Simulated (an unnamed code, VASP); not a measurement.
## Cd in VASP and in the unnamed code

```
CELL_PARAMETERS angstrom
2.94421 0.00000 0.00000
-1.47211 2.54976 0.00000
0.00000 0.00000 5.61032
ATOMIC_POSITIONS crystal
Cd 0.33333 0.66667 0.25000
Cd 0.66667 0.33333 0.75000
```

Alike in both runs: functional PBEsol; k mesh 18 × 18 × 8; occupations gaussian, width 0.1 eV; no spin polarisation.

The unnamed code relaxed the structure, and its values are those at the end. VASP's run is a single point on that final structure, the one shown.

```csv
,VASP,unnamed code
version,VASP 6.6.1,unnamed code
potentials or method,"VASP PAW PBE potentials, release 64 (Cd)","scalar-relativistic, plane waves, PAW"
plane-wave cutoff (eV),520,420
valence electrons in the cell,24,40
```

The unnamed code gave:

```
gap on the k mesh at the Fermi level (eV) : none
pressure (GPa)                            : 0.0
```

Question: Which values does VASP return?

Answer: gap on the k mesh at the Fermi level (eV): none; pressure (GPa): 0.4.

VASP's potentials were made for PBE, not for PBEsol. A gap of «none» marks a metal or a gap that the smearing closes. VASP's potentials hold 24 valence electrons a cell and the unnamed code's 40, so a difference there can come from the potentials and not from the codes.

Time and hardware:

|  | VASP | unnamed code |
| --- | --- | --- |
| wall time | not given | 19 s |
| run on | 1 core | 2 threads |
| processor | Intel Xeon Platinum 8488C (Sapphire Rapids) | Intel Xeon Platinum 8488C (Sapphire Rapids) |
| launch command | `mpirun -np 1 vasp_std > vasp.out` | `dft run input.yaml --threads 2 --pin off --max-ram 5120MiB --backend cpu --events-out ev --progress --plain --runs-dir out` |

Each time is that of a single run on a shared host, so it is rough. The unnamed code's time covers its whole relaxation, of 7 steps. The unnamed code was a development build. These times show the scale of the cost.
